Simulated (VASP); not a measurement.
# RbTlS (Fmm2) in VASP: single point with PBE

Aim: the single point of RbTlS with PBE.

All numbers are computed with VASP 6.6.1; they aren't measurements. Logs are shortened: lines on timing, memory, paths and dates and some standing lists are left out, and cuts for length are marked.

## (1) The cell of the first run

The structure is orthorhombic, space group Fmm2 (No. 42). Conventional cell: a = 6.668 Å, b = 6.764 Å, c = 14.093 Å, α = 90.00°, β = 90.00°, γ = 90.00°. Within 4.8 Å of Rb (site symmetry mm2) lie 4 S at 3.40 to 3.45 Å and 5 Tl at 3.91 to 4.61 Å and 4 Rb at 4.75 Å. Tl (site symmetry mm2) has 1 S at 2.47 Å within 3.3 Å. Within 3.5 Å of S (site symmetry mm2) lie 1 Tl at 2.47 Å and 4 Rb at 3.40 to 3.45 Å.

The cell was built from a structure type or drawn by symmetry, and may not be a known phase.

## (2) Single point, PBE

INCAR reads:

```
PREC = Accurate
ENCUT = 500
EDIFF = 1E-6
ISMEAR = 0
SIGMA = 0.15
LREAL = False
LASPH = True
NELM = 120
ALGO = Normal
ISIF = 2
LWAVE = False
LCHARG = False
GGA = PE
NBANDS = 21
GGA_COMPAT = False
```

KPOINTS reads:

```
Automatic mesh
0
Gamma
  3 3 3
```

POSCAR reads:

```
RbTlS
1.0
    0.0000000000      3.3341572254      7.0462975368
    3.3820748063      0.0000000000      7.0462975368
    3.3820748063      3.3341572254      0.0000000000
Rb Tl S
1 1 1
Direct
    0.6253509967      0.6253509967      0.3746490033
    0.9031077604      0.9031077604      0.0968922396
    0.0785004129      0.0785004129      0.9214995871
```

Potentials or basis: VASP PAW PBE potentials, release 64 (Rb_sv, Tl_d, S).

Started as:

```console
> cat potpaw_PBE.64/Rb_sv/POTCAR potpaw_PBE.64/Tl_d/POTCAR potpaw_PBE.64/S/POTCAR > POTCAR
> mpirun -np 1 vasp_std > vasp.out
```

OUTCAR:

```text
PREC = Accurate
   ENCUT = 500
   EDIFF = 1E-6
   ISMEAR = 0
   LREAL = False
   LASPH = True
   NELM = 120
   ISIF = 2
   GGA = PE

 ion  position               nearest neighbor table
   1  0.625  0.625  0.375-   3 3.40   3 3.40   3 3.45   3 3.45   2 3.91   2 4.57   2 4.57   2 4.61
                             2 4.61
   2  0.903  0.903  0.097-   3 2.47   1 3.91   1 4.57   1 4.57   1 4.61   1 4.61
   3  0.079  0.079  0.921-   2 2.47   1 3.40   1 3.40   1 3.45   1 3.45

  LATTYP: Found a face centered orthorhombic cell.
 ALAT       =     6.6683144508
 B/A-ratio  =     1.0143717220
 C/A-ratio  =     2.1133669052

  Lattice vectors:

 A1 = (   3.3820748063,   0.0000000000,  -7.0462975368)
 A2 = (   0.0000000000,   3.3341572254,  -7.0462975368)
 A3 = (   3.3820748063,   3.3341572254,   0.0000000000)

Analysis of symmetry for initial positions (statically):
=====================================================================
 Subroutine PRICEL returns:
 Original cell was already a primitive cell.

 Routine SETGRP: Setting up the symmetry group for a
 face centered orthorhombic supercell.

 Subroutine GETGRP returns: Found  4 space group operations
 (whereof  4 operations were pure point group operations)
 out of a pool of  8 trial point group operations.

The static configuration has the point symmetry C_2v.

Analysis of symmetry for dynamics (positions and initial velocities):
=====================================================================
 Subroutine PRICEL returns:
 Original cell was already a primitive cell.

 Routine SETGRP: Setting up the symmetry group for a
 face centered orthorhombic supercell.

 Subroutine GETGRP returns: Found  4 space group operations
 (whereof  4 operations were pure point group operations)
 out of a pool of  8 trial point group operations.

The dynamic configuration has the point symmetry C_2v.

 Subroutine INISYM returns: Found  4 space group operations
 (whereof  4 operations are pure point group operations),
 and found     1 'primitive' translations

----------------------------------------------------------------------------------------

                                     Primitive cell

  volume of cell :     158.9133

  direct lattice vectors                    reciprocal lattice vectors
     0.000000000  3.334157225  7.046297537    -0.147838244  0.149962934  0.070959252
     3.382074806  0.000000000  7.046297537     0.147838244 -0.149962934  0.070959252
     3.382074806  3.334157225  0.000000000     0.147838244  0.149962934 -0.070959252

  length of vectors
     7.795313552  7.815928542  4.749214082     0.222216659  0.222216659  0.222216659

  position of ions in fractional coordinates (direct lattice)
     0.625350997  0.625350997  0.374649003
     0.903107760  0.903107760  0.096892240
     0.078500413  0.078500413  0.921499587

  ion indices of the primitive-cell ions
   primitive index   ion index
                 1           1
                 2           2
                 3           3

----------------------------------------------------------------------------------------

 KPOINTS: Automatic mesh

Automatic generation of k-mesh.
 Grid dimensions read from file:
 generate k-points for:    3    3    3

 Generating k-lattice:

  Cartesian coordinates                     Fractional coordinates (reciprocal lattice)
    -0.049279415  0.049987645  0.023653084     0.333333333  0.000000000  0.000000000
     0.049279415 -0.049987645  0.023653084     0.000000000  0.333333333  0.000000000
     0.049279415  0.049987645 -0.023653084     0.000000000  0.000000000  0.333333333

  Length of vectors
     0.074072220  0.074072220  0.074072220

  Shift w.r.t. Gamma in fractional coordinates (k-lattice)
     0.000000000  0.000000000  0.000000000

 Subroutine IBZKPT returns following result:
 ===========================================

 Found      8 irreducible k-points:

 Following reciprocal coordinates:
            Coordinates               Weight
  0.000000  0.000000  0.000000      1.000000
  0.333333  0.000000  0.000000      8.000000
  0.333333  0.333333  0.000000      2.000000
 -0.333333  0.333333 -0.000000      4.000000
  0.333333  0.000000  0.333333      2.000000
 -0.333333  0.000000  0.333333      4.000000
  0.000000  0.333333  0.333333      2.000000
 -0.333333  0.333333  0.333333      4.000000
   k-points           NKPTS =      8   k-points in BZ     NKDIM =      8   number of bands    NBANDS=     21
   number of dos      NEDOS =    301   number of ions     NIONS =      3
   total plane-waves  NPLWV = 129600
   dimension x,y,z NGX =    60 NGY =   60 NGZ =   36
   dimension x,y,z NGXF=   120 NGYF=  120 NGZF=   72
   ions per type =               1   1   1
   NGX,Y,Z   is equivalent  to a cutoff of  12.80, 12.76, 12.60 a.u.
   NGXF,Y,Z  is equivalent  to a cutoff of  25.59, 25.52, 25.20 a.u.
 SYSTEM =  unknown system
   PREC   = accura    normal or accurate (medium, high low for compatibility)
   ISTART =      0    job   : 0-new  1-cont  2-samecut
   ICHARG =      2    charge: 1-file 2-atom 10-const
   ISPIN  =      1    spin polarized calculation?
   LNONCOLLINEAR =      F non collinear calculations
   LSORBIT =      F    spin-orbit coupling
   LASPH  =      T    aspherical Exc in radial PAW
   ENCUT  =  500.0 eV  36.75 Ry    6.06 a.u.  14.21 14.25  8.66*2*pi/ulx,y,z
   NELM   =    120;   NELMIN=  2; NELMDL= -5     # of ELM steps
   EDIFF  = 0.1E-05   stopping-criterion for ELM
   LREAL  =      F    real-space projection
   EDIFFG = 0.1E-04   stopping-criterion for IOM
   NSW    =      0    number of steps for IOM
   IBRION =     -1    ionic relax: 0-MD 1-quasi-New 2-CG
   NFREE  =      0    steps in history (QN), initial steepest desc. (CG)
   ISIF   =      2    stress and relaxation
   ISYM   =      2    0-nonsym 1-usesym 2-fastsym
   POTIM  = 0.5000    time-step for ionic-motion
   TEBEG  =    0.0;   TEEND  =   0.0 temperature during run
   PSTRESS=    0.0 pullay stress
   NELECT =      28.0000    total number of electrons
   NUPDOWN=      -1.0000    fix difference up-down
   EMIN   =  10.00;   EMAX   =-10.00  energy-range for DOS
   EFERMI =   0.00;   METHOD = LEGACY
   ISMEAR =     0;   SIGMA  =   0.15  broadening in eV -4-tet -1-fermi 0-gaus
   EFERMI_NEDOS =   21; number of points for ismear=-14 and -15
   IALGO  =     38    algorithm
   IMIX   =      4    mixing-type and parameters
     AMIX     =   0.40;   BMIX     =  1.00
     AMIX_MAG =   1.60;   BMIX_MAG =  1.00
  volume/ion in A,a.u.               =      52.97       357.47
  Fermi-wavevector in a.u.,A,eV,Ry     =   0.917785  1.734361 11.460575  0.842329
  Thomas-Fermi vector in A             =   2.042793
   LORBIT       =      0    0 simple, 1 ext, 2 COOP (PROOUT), +10 PAW based schemes
   GGA     = PE    functional components
   LHFCALC =     F    Hartree Fock is set to
   AEXX    =    0.0000 exact exchange contribution
   IVDW    =     0    specifies the selected vdW correction
   LEPSILON=     F    determine dielectric tensor
   LRPA    =     F    only Hartree local field effects (RPA)
 non-spin polarized calculation
 Gauss-broadening in eV      SIGMA  =   0.15
  energy-cutoff  :      500.00
  volume of cell :      158.91
 maximum number of plane-waves:      4053
 NGX is ok and might be reduce to    60
   NGX = 29   NGY = 29   NGZ = 17

 number of electron      28.0000002 magnetization

 Free energy of the ion-electron system (eV)
  ---------------------------------------------------
  ext. energy  EPLUGINS =         0.00000000
  ---------------------------------------------------
  free energy    TOTEN  =        -8.96578099 eV

  energy without entropy =       -8.96578099  energy(sigma->0) =       -8.96578099

 E-fermi :   0.1139     XC(G=0):  -6.2562

 val. band max:       -0.6582645371   @ k =   0.0000   0.0000   0.0000
 cond. band min:       1.3374536767   @ k =  -0.3333   0.3333  -0.0000
 fundamental gap:      1.9957182138
 Fermi energy:         0.1139278980

 k-point     1 :       0.0000    0.0000    0.0000
  band No.  band energies     occupation
      1     -26.3930      2.00000
      2     -11.8317      2.00000
      3     -11.2072      2.00000
      4     -11.1793      2.00000
      5     -10.9954      2.00000
      6     -10.9944      2.00000
[... 13 lines left out ...]
     20       5.9309      0.00000
     21       6.6796      0.00000

 k-point     2 :       0.3333    0.0000    0.0000
  band No.  band energies     occupation
      1     -26.3904      2.00000
      2     -11.8767      2.00000
      3     -11.1920      2.00000
      4     -11.1851      2.00000
      5     -11.0026      2.00000
      6     -10.9922      2.00000
[... 13 lines left out ...]
     20       6.0853      0.00000
     21       7.0167      0.00000

 k-point     3 :       0.3333    0.3333    0.0000
  band No.  band energies     occupation
      1     -26.3930      2.00000
      2     -11.8433      2.00000
      3     -11.2072      2.00000
      4     -11.1793      2.00000
      5     -10.9933      2.00000
      6     -10.9924      2.00000
[... 13 lines left out ...]
     20       5.8996      0.00000
     21       6.9832      0.00000

 k-point     4 :      -0.3333    0.3333   -0.0000
  band No.  band energies     occupation
      1     -26.3904      2.00000
      2     -11.8819      2.00000
      3     -11.1920      2.00000
      4     -11.1851      2.00000
      5     -11.0009      2.00000
      6     -10.9912      2.00000
[... 13 lines left out ...]
     20       6.5883      0.00000
     21       6.8015      0.00000

 k-point     5 :       0.3333    0.0000    0.3333
  band No.  band energies     occupation
      1     -26.3879      2.00000
      2     -11.8406      2.00000
      3     -11.1921      2.00000
      4     -11.1756      2.00000
      5     -11.0033      2.00000
      6     -11.0001      2.00000
[... 13 lines left out ...]
     20       6.1366      0.00000
     21       6.6414      0.00000

 k-point     6 :      -0.3333    0.0000    0.3333
  band No.  band energies     occupation
      1     -26.3879      2.00000
      2     -11.8384      2.00000
      3     -11.1922      2.00000
      4     -11.1756      2.00000
      5     -11.0013      2.00000
      6     -11.0007      2.00000
[... 13 lines left out ...]
     20       6.1554      0.00000
     21       6.6664      0.00000

 k-point     7 :       0.0000    0.3333    0.3333
  band No.  band energies     occupation
      1     -26.3879      2.00000
      2     -11.8351      2.00000
      3     -11.1921      2.00000
      4     -11.1756      2.00000
      5     -11.0041      2.00000
      6     -10.9994      2.00000
[... 13 lines left out ...]
     20       6.1542      0.00000
     21       6.6589      0.00000

 k-point     8 :      -0.3333    0.3333    0.3333
  band No.  band energies     occupation
      1     -26.3879      2.00000
      2     -11.8429      2.00000
      3     -11.1921      2.00000
      4     -11.1756      2.00000
      5     -11.0020      2.00000
      6     -11.0000      2.00000
[... 13 lines left out ...]
     20       6.1578      0.00000
     21       6.6477      0.00000

------------------------ aborting loop because EDIFF is reached ----------------------------------------

  FORCE on cell =-STRESS in cart. coord.  units (eV):
  Direction    XX          YY          ZZ          XY          YZ          ZX
  --------------------------------------------------------------------------------------
  -------------------------------------------------------------------------------------
  Total       -0.2499094     -0.0781438      0.2700839      0.0000000      0.0000000      0.0000000
  in kB       -2.5196079     -0.7878526      2.7230088      0.0000000      0.0000000      0.0000000
  external PRESSURE =      -0.1948172 kB  Pullay stress =       0.0000000 kB

 VOLUME and BASIS-vectors are now :
 -----------------------------------------------------------------------------
  energy-cutoff  :      500.00
  volume of cell :      158.91
      direct lattice vectors                 reciprocal lattice vectors
     0.000000000  3.334157225  7.046297537    -0.147838244  0.149962934  0.070959252
     3.382074806  0.000000000  7.046297537     0.147838244 -0.149962934  0.070959252
     3.382074806  3.334157225  0.000000000     0.147838244  0.149962934 -0.070959252

 POSITION                                       TOTAL-FORCE (eV/Angst)
 -----------------------------------------------------------------------------------
      3.38207      3.33416      8.81282         0.000000      0.000000     -0.039302
      3.38207      3.33416     12.72713         0.000000      0.000000     -0.018394
      3.38207      3.33416      1.10627         0.000000      0.000000      0.057696
 -----------------------------------------------------------------------------------
    total drift:                               -0.000001     -0.000002     -0.000269

  FREE ENERGIE OF THE ION-ELECTRON SYSTEM (eV)
  ---------------------------------------------------
  free  energy   TOTEN  =        -8.9657809900 eV

  energy  without entropy=       -8.9657809900  energy(sigma->0) =       -8.96578099
```

Wall time 32 s (1 thread of Intel Xeon 6975P-C (Granite Rapids), shared host); peak memory 0.33 GiB.

What came out:

* Free energy: -8.9658 eV
* Pressure: 0.0 GPa
* Largest force: 0.058 eV/Å
* Band gap on the k mesh: 2.00 eV (least direct gap 2.15 eV)

Forces on the atoms (eV/Å):
```
Rb   0.000  0.000 -0.039
Tl   0.000  0.000 -0.018
S    0.000  0.000  0.058
```

Caveat: the k points lie up to 0.47 Å⁻¹ apart; spin-orbit coupling is left out, which moves the levels of the heavy elements; an odd mesh through Γ misses points on the zone boundary, where band edges can lie.
